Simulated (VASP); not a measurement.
The system is MnO.

```xyz
4
Lattice="0.0000 2.2172 2.2172 4.4345 0.0000 4.4345 2.2172 2.2172 0.0000" Properties=species:S:1:pos:R:3 pbc="T T T"
Mn    0.0000    0.0000    0.0000
Mn    2.2172    0.0000    2.2172
O     2.2172    2.2172    2.2172
O     4.4345    2.2172    4.4345
```

Base run:

* Program: VASP 6.6.1
* Functional: PBE
* Potentials or basis: VASP PAW PBE potentials, release 64 (Mn_pv, O)
* Cutoff: 600 eV
* k mesh: 8 × 4 × 8
* Occupations: gaussian, width 0.05 eV
* Spin: collinear spin, ferromagnetic start
* Starting moments: [2.93, 2.93, 0.0, 0.0] μB
* Hubbard terms: Mn d U = 3.9 eV

Its results: pressure 8.8 GPa; net moment 10.00 μB per cell; site moments Mn +4.62; O +0.16 μB.

Question: The run is repeated on the same cell with these changes: spin from collinear spin, ferromagnetic start to collinear spin; moments at the start from [2.93, 2.93, 0.0, 0.0] to [4.5, 0.0, 0.0, 0.0]. What comes out?

Answer: Pressure -9.8 GPa; net moment 6.30 μB per cell; site moments Mn +4.55, +1.49; O +0.03 μB.

Caveats: the cell stands under pressure (at least some runs); the run started ferromagnetic, and an antiferromagnetic order may lie lower in energy (at least some runs); the cell stands under tension (at least some runs).

Time and hardware: of two timed runs behind this (PBE+U single point; inputs of 4 atoms), the shorter needed 2.2 min of wall time and the longer 3.4 min, on one MPI rank of Intel Xeon 8481C. Launch command: `mpirun -np 1 vasp_std > vasp.out`. The hosts were shared with other jobs, which can slow a run.
